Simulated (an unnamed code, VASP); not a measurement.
One calculation of C, two programs

```
C
1.0
     0.00000    1.76580    1.76580
     1.76580    0.00000    1.76580
     1.76580    1.76580    0.00000
C
2
Direct
  0.00000 0.00000 0.00000
  0.25000 0.25000 0.25000
```

Alike in both runs: functional LDA; k mesh 10 × 10 × 10; occupations gaussian, width 0.1 eV; no spin polarisation.

The unnamed code relaxed the structure, and its values are those at the end. VASP's run is a single point on that final structure, the one shown.

|  | VASP | unnamed code |
| --- | --- | --- |
| version | VASP 6.6.1 | unnamed code |
| potentials or method | VASP PAW LDA potentials, release 64 (C), cutoff 600 eV | scalar-relativistic, plane waves, PAW |
| valence electrons in the cell | 8 | 8 |

```csv
,VASP,unnamed code,unnamed code less VASP
gap on the k mesh at the Fermi level (eV),4.20,4.21,+0.007
least direct gap on the mesh (eV),5.63,5.62,-0.004
pressure (GPa),0.9,-0.1,-0.95
```

LDA's correlation is that of Perdew and Zunger in VASP and of Perdew and Wang (1992) in the unnamed code.

Time and hardware:

- unnamed code: 1 s of wall time on 8 threads of an Intel Xeon Platinum 8259CL (Skylake/Cascade Lake), started by `dft run input.yaml --threads 8 --pin off --max-ram 24576MiB --backend cpu --events-out ev --progress --plain --runs-dir out`.

Each run was timed once on a host shared with other jobs, which can slow it. The unnamed code's time covers its whole relaxation, of 4 steps. The unnamed code was a development build.
